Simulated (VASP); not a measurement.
# SnTe (F-43m) in VASP: a series of runs, part 2 of 2

VASP 6.6.1. The steps go on from the part before.

## 3. Single point, LDA

File INCAR:

```
SYSTEM = SnTe
ALGO = Normal
EDIFF = 1E-6
ENCUT = 500
GGA = CA
GGA_COMPAT = .False.
ISIF = 2
ISMEAR = -1
LASPH = .True.
LCHARG = .False.
LREAL = .False.
LWAVE = .False.
NBANDS = 17
NELM = 120
PREC = Accurate
SIGMA = 0.02
```

File KPOINTS:

```
k-points
0
Gamma
  6 6 6
  0 0 0
```

File POSCAR:

```
SnTe
1.0
    0.0000000000      3.5839840137      3.5839840137
    3.5839840137      0.0000000000      3.5839840137
    3.5839840137      3.5839840137      0.0000000000
Sn Te
1 1
Direct
    0.0000000000      0.0000000000      0.0000000000
    0.2500000000      0.2500000000      0.2500000000
```

Potentials or basis: VASP PAW LDA potentials, release 64 (Sn_d, Te).

Launch:

```console
> cat potpaw_LDA.64/Sn_d/POTCAR potpaw_LDA.64/Te/POTCAR > POTCAR
> mpirun -np 1 vasp_std > vasp.out
```

OUTCAR:

```text
SYSTEM = SnTe
   EDIFF = 1E-6
   ENCUT = 500
   GGA = CA
   ISIF = 2
   ISMEAR = -1
   LASPH = .True.
   LREAL = .False.
   NELM = 120
   PREC = Accurate

 ion  position               nearest neighbor table
   1  0.000  0.000  0.000-   2 3.10   2 3.10   2 3.10   2 3.10
   2  0.250  0.250  0.250-   1 3.10   1 3.10   1 3.10   1 3.10

  LATTYP: Found a face centered cubic cell.
 ALAT       =     7.1679680274

  Lattice vectors:

 A1 = (   0.0000000000,   3.5839840137,   3.5839840137)
 A2 = (   3.5839840137,   0.0000000000,   3.5839840137)
 A3 = (   3.5839840137,   3.5839840137,   0.0000000000)

Analysis of symmetry for initial positions (statically):
=====================================================================
 Subroutine PRICEL returns:
 Original cell was already a primitive cell.

 Routine SETGRP: Setting up the symmetry group for a
 face centered cubic supercell.

 Subroutine GETGRP returns: Found 24 space group operations
 (whereof 24 operations were pure point group operations)
 out of a pool of 48 trial point group operations.

The static configuration has the point symmetry T_d .

Analysis of symmetry for dynamics (positions and initial velocities):
=====================================================================
 Subroutine PRICEL returns:
 Original cell was already a primitive cell.

 Routine SETGRP: Setting up the symmetry group for a
 face centered cubic supercell.

 Subroutine GETGRP returns: Found 24 space group operations
 (whereof 24 operations were pure point group operations)
 out of a pool of 48 trial point group operations.

The dynamic configuration has the point symmetry T_d .

 Subroutine INISYM returns: Found 24 space group operations
 (whereof 24 operations are pure point group operations),
 and found     1 'primitive' translations

----------------------------------------------------------------------------------------

[... 99 lines left out ...]
   EFERMI_NEDOS =   21; number of points for ismear=-14 and -15
   IALGO  =     38    algorithm
   IMIX   =      4    mixing-type and parameters
     AMIX     =   0.40;   BMIX     =  1.00
     AMIX_MAG =   1.60;   BMIX_MAG =  1.00
  volume/ion in A,a.u.               =      46.04       310.67
  Fermi-wavevector in a.u.,A,eV,Ry     =   0.984107  1.859692 13.176774  0.968466
  Thomas-Fermi vector in A             =   2.115314
   LORBIT       =      0    0 simple, 1 ext, 2 COOP (PROOUT), +10 PAW based schemes
   GGA     = CA    functional components
   LHFCALC =     F    Hartree Fock is set to
   AEXX    =    0.0000 exact exchange contribution
   IVDW    =     0    specifies the selected vdW correction
   LEPSILON=     F    determine dielectric tensor
   LRPA    =     F    only Hartree local field effects (RPA)
 non-spin polarized calculation
  energy-cutoff  :      500.00
  volume of cell :       92.07
 maximum number of plane-waves:      2362
 NGX is ok and might be reduce to    40

 number of electron      20.0000005 magnetization

 Free energy of the ion-electron system (eV)
  ---------------------------------------------------
  ext. energy  EPLUGINS =         0.00000000
  ---------------------------------------------------
  free energy    TOTEN  =        -8.01922031 eV

  energy without entropy =       -8.01891431  energy(sigma->0) =       -8.01906731

 E-fermi :   3.0458     XC(G=0):  -7.8933

 val. band max:        2.9626553260   @ k =  -0.3333   0.5000   0.1667
 cond. band min:       3.1003864591   @ k =   0.5000   0.5000   0.0000
 fundamental gap:      0.1377311331
 Fermi energy:         3.0458290877

 k-point     1 :       0.0000    0.0000    0.0000
  band No.  band energies     occupation
      1     -18.5808      2.00000
      2     -18.5808      2.00000
      3     -18.5808      2.00000
      4     -18.5690      2.00000
      5     -18.5690      2.00000
      6      -8.5529      2.00000
[... 297 lines left out ...]
      4     -18.5696      2.00000
      5     -18.5684      2.00000
      6      -7.7518      2.00000
[... 9 lines left out ...]
     16      10.9921      0.00000
     17      11.0110      0.00000

------------------------ aborting loop because EDIFF is reached ----------------------------------------

  FORCE on cell =-STRESS in cart. coord.  units (eV):
  Direction    XX          YY          ZZ          XY          YZ          ZX
  --------------------------------------------------------------------------------------
  -------------------------------------------------------------------------------------
  Total       -0.9554956     -0.9554956     -0.9554956     -0.0000000      0.0000000     -0.0000000
  in kB      -16.6268923    -16.6268923    -16.6268923     -0.0000000      0.0000000     -0.0000000
  external PRESSURE =     -16.6268923 kB  Pullay stress =       0.0000000 kB

 VOLUME and BASIS-vectors are now :
 -----------------------------------------------------------------------------
  energy-cutoff  :      500.00
  volume of cell :       92.07
      direct lattice vectors                 reciprocal lattice vectors
     0.000000000  3.583984014  3.583984014    -0.139509551  0.139509551  0.139509551
     3.583984014  0.000000000  3.583984014     0.139509551 -0.139509551  0.139509551
     3.583984014  3.583984014  0.000000000     0.139509551  0.139509551 -0.139509551

 POSITION                                       TOTAL-FORCE (eV/Angst)
 -----------------------------------------------------------------------------------
      0.00000      0.00000      0.00000        -0.000000     -0.000000     -0.000000
      1.79199      1.79199      1.79199         0.000000      0.000000      0.000000
 -----------------------------------------------------------------------------------
    total drift:                               -0.000000     -0.000000     -0.000000

  FREE ENERGIE OF THE ION-ELECTRON SYSTEM (eV)
  ---------------------------------------------------
  free  energy   TOTEN  =        -8.0192203078 eV

  energy  without entropy=       -8.0189143092  energy(sigma->0) =       -8.01906731
```

OSZICAR:

```text
N       E                     dE             d eps       ncg     rms          rms(c)
DAV:   1     0.126084650925E+03    0.12608E+03   -0.91118E+03   544   0.117E+03
DAV:   2     0.421875119391E+01   -0.12187E+03   -0.11820E+03   577   0.289E+02
DAV:   3    -0.778019436586E+01   -0.11999E+02   -0.11946E+02   695   0.901E+01
DAV:   4    -0.815659086462E+01   -0.37640E+00   -0.37626E+00   626   0.172E+01
DAV:   5    -0.817168189915E+01   -0.15091E-01   -0.15091E-01   782   0.310E+00    0.455E+00
DAV:   6    -0.803064758069E+01    0.14103E+00   -0.35293E-01   725   0.285E+00    0.301E+00
DAV:   7    -0.802103623799E+01    0.96113E-02   -0.68428E-02   579   0.973E-01    0.107E+00
DAV:   8    -0.801925352942E+01    0.17827E-02   -0.82122E-03   644   0.611E-01    0.211E-01
DAV:   9    -0.801920454691E+01    0.48983E-04   -0.19618E-03   674   0.261E-01    0.533E-02
DAV:  10    -0.801919460669E+01    0.99402E-05   -0.22942E-04   641   0.819E-02    0.331E-02
DAV:  11    -0.801922112149E+01   -0.26515E-04   -0.51200E-05   577   0.318E-02    0.266E-02
DAV:  12    -0.801922030776E+01    0.81372E-06   -0.35112E-06   625   0.116E-02
   1 F= -.80192203E+01 E0= -.80190673E+01  d E =-.305999E-03
```

Run time: 22 s. Hardware: 1 thread of Intel Xeon 8481C, shared host; peak memory 0.2 GiB.

Results:

```yaml
Free_energy: -8.0192 eV
Pressure: -1.7 GPa
Band_gap_on_the_k_mesh: 0.14 eV (least direct gap 0.70 eV)
```

Caveat: the structure was generated, so it needn't be the stable form of SnTe; semilocal functionals underestimate gaps, and a narrow one can read as zero; spin-orbit coupling is left out, which moves the levels of the heavy elements.

The gap in the log of VASP goes by the Fermi energy; the results here count the filled bands.